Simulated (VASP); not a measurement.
Wanted: the native input for a VASP 6.6.1 run.

| Item | Value |
| --- | --- |
| Task | single point |
| Functional | PBE |
| Potentials or basis | VASP PAW PBE potentials, release 64 (Gd, O) |
| Cutoff | 600 eV |
| k mesh | 12 × 12 × 12 |
| Occupations | fermi-dirac, width 0.03 eV |
| Spin | no spin polarisation |
| Dipole correction | no |
| Further INCAR settings | ALGO = Normal; EDIFF = 1e-06; NBANDS = 19 |

The structure of GdO lies in POSCAR:

```
GdO
1.0
    0.0000000000      2.6448824935      2.6448824935
    2.6448824935      0.0000000000      2.6448824935
    2.6448824935      2.6448824935      0.0000000000
Gd O
1 1
Direct
    0.0000000000      0.0000000000      0.0000000000
    0.2500000000      0.2500000000      0.2500000000
```

The input as run:

INCAR

```
PREC = Accurate
ENCUT = 600
EDIFF = 1E-6
ISMEAR = -1
SIGMA = 0.03
LREAL = F
LASPH = T
NELM = 200
ALGO = Normal
ISIF = 2
LWAVE = F
LCHARG = F
GGA = PE
NBANDS = 19
GGA_COMPAT = F
LMAXMIX = 6
```

KPOINTS

```
regular mesh
0
Gamma
  12 12 12
```

Potentials or basis: VASP PAW PBE potentials, release 64 (Gd, O).

Launch:

```console
$ cat potpaw_PBE.64/Gd/POTCAR potpaw_PBE.64/O/POTCAR > POTCAR
$ mpirun -np 1 vasp_std > vasp.out
```

Results of the run:

```json
{
  "Pressure": "-0.1 GPa",
  "Band gap on the k mesh": "zero (bands 12 and 13 overlap by 0.04 eV)"
}
```

Caveat: spin-orbit coupling is left out, which moves the levels of the heavy elements; the run has no spin polarisation; semilocal functionals describe open f shells poorly, which spoils levels, moments and volumes.

It took 2.6 min on 1 thread of Intel Xeon 8481C, on a shared host, peak memory 0.23 GiB.
